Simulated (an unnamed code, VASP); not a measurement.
**GaSb in VASP and in the unnamed code**

Contents of INCAR:

```
SYSTEM = GaSb
PREC = Accurate
ENCUT = 400
EDIFF = 1E-6
ISMEAR = 0
SIGMA = 0.05
LREAL = .FALSE.
LASPH = .TRUE.
NELM = 120
ALGO = Normal
ISIF = 2
LWAVE = .FALSE.
LCHARG = .FALSE.
LDIPOL = .TRUE.
IDIPOL = 3
DIPOL = 0.5 0.5 0.371
GGA = PE
NBANDS = 46
GGA_COMPAT = .FALSE.
NELMDL = -8
```

Contents of KPOINTS:

```
Automatic mesh
0
G
  8 6 1
  0 0 0
```

File POSCAR:

```
GaSb
1.0
    4.3941958054      0.0000000000      0.0000000000
    0.0000000000      6.2143313050      0.0000000000
    0.0000000000      0.0000000000     26.2031228755
Ga Sb
4 4
Direct
    0.0000000000     -0.0610078501      0.2613238468
    0.5000000000      0.3597569965      0.3228279213
    0.0000000000     -0.1314256791      0.4090936221
    0.5000000000      0.2949667842      0.5038047778
    0.5000000000      0.1498192590      0.2326346663
    0.0000000000      0.6110472499      0.3267362304
    0.5000000000      0.1195921365      0.4104907200
    0.0000000000      0.6208953802      0.4973736751
```

Input for the unnamed code:

```yaml
crystal:
  lattice:
    - [4.3941958054, 0.0, 0.0]
    - [0.0, 6.214331305, 0.0]
    - [0.0, 0.0, 26.2031228755]
  atoms:
    - { symbol: Ga, position: [0.0, -0.0610078501, 0.2613238468] }
    - { symbol: Sb, position: [0.5, 0.149819259, 0.2326346663] }
    - { symbol: Ga, position: [0.5, 0.3597569965, 0.3228279213] }
    - { symbol: Sb, position: [0.0, 0.6110472499, 0.3267362304] }
    - { symbol: Ga, position: [0.0, -0.1314256791, 0.4090936221] }
    - { symbol: Sb, position: [0.5, 0.1195921365, 0.41049072] }
    - { symbol: Ga, position: [0.5, 0.2949667842, 0.5038047778] }
    - { symbol: Sb, position: [0.0, 0.6208953802, 0.4973736751] }
basis:
  ecutwfc: 420
kpoints:
  mp_grid: { grid: [8, 6, 1] }
hamiltonian:
  xc: pbe
  pseudopotentials: { kind: paw, paw: { folder: soft_1 } }
scf:
  occupations: { method: gaussian, width: 0.05 }
  n_extra_bands: 8
  max_iter: 160
output:
  forces: true
  eigenvalues: true
  write_density: true
  write_potential: true
  elf: true
  volumetric_format: npy
efield:
  axis: 3
  dipole_correction: true
```

Alike in both runs: task single point; functional PBE; k mesh 8 × 6 × 1; occupations gaussian, width 0.05 eV; no spin polarisation.

```csv
,VASP,unnamed code
version,VASP 6.6.1,unnamed code
potentials or method,"VASP PAW PBE potentials, release 64 (Ga_d, Sb)","scalar-relativistic, plane waves, PAW"
plane-wave cutoff (eV),400,420
valence electrons in the cell,72,112
```

|  | VASP | unnamed code | unnamed code less VASP |
| --- | --- | --- | --- |
| gap on the k mesh at the Fermi level (eV) | none | none | - |
| rms of the force components (eV/Å) | 0.315 | 0.317 | +0.0022 |

A gap of «none» marks a metal or a gap that the smearing closes. VASP's potentials hold 72 valence electrons a cell and the unnamed code's 112, so a difference there can come from the potentials and not from the codes. The unnamed code's warnings: xc potential rough in thin density.

Neither program's run includes spin-orbit coupling.

How long it took:

- unnamed code: 50 s of wall time on 2 threads of an AMD EPYC 7R13 (Zen 3), started by `dft run input.yaml --threads 2 --pin off --max-ram 32768MiB --backend cpu --events-out ev --progress --plain --runs-dir out`.

Each run was timed once on a host shared with other jobs, which can slow it. A time includes anything else that the run computed. The unnamed code was a development build. These times show the scale of the cost.
